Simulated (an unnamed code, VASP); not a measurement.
## NbB2P3: VASP beside the unnamed code

```
Nb B P
1.0
     5.25992    0.00000    0.00000
    -2.62996    4.55523    0.00000
     0.00000    0.00000    2.95240
Nb B P
1 2 3
Direct
  0.00000 0.00000 0.00000
  0.33333 0.66667 0.00000
  0.66667 0.33333 0.00000
  0.50000 0.00000 0.50000
  0.50000 0.50000 0.50000
  0.00000 0.50000 0.50000
```

Change from the starting cell: species swapped into the PrB2Ru3 type (P6/mmm, No. 191).

Alike in both runs: task relaxation of cell and atoms; functional PBE; k mesh 12 × 12 × 12; occupations gaussian, width 0.1 eV; no spin polarisation.

```csv
,VASP,unnamed code
version,VASP 6.6.1,unnamed code
potentials or method,"VASP PAW PBE potentials, release 64 (Nb_sv, B, P)","scalar-relativistic, plane waves, PAW"
plane-wave cutoff (eV),600,420
valence electrons in the cell,34,34
```

|  | VASP | unnamed code | unnamed code less VASP |
| --- | --- | --- | --- |
| gap on the k mesh at the Fermi level, each at its own relaxed structure (eV) | none | none | - |
| relaxed volume (Å³/atom) | 11.87 | 11.89 | +0.020 |
| relaxed length of the cell vector where the two differ most in proportion (Å) | 5.315 | 5.318 | +0.0037 |

A gap of «none» marks a metal or a gap that the smearing closes.

Time and hardware:

- unnamed code: 53 s of wall time on 1 thread of an Intel Xeon Platinum 8375C (Ice Lake), started by `dft run input.yaml --threads 1 --pin off --max-ram 2048MiB --backend cpu --events-out ev --progress --plain --runs-dir out`.

Each run was timed once on a host shared with other jobs, which can slow it. The unnamed code's time covers its whole relaxation, of 5 steps. The unnamed code was a development build.
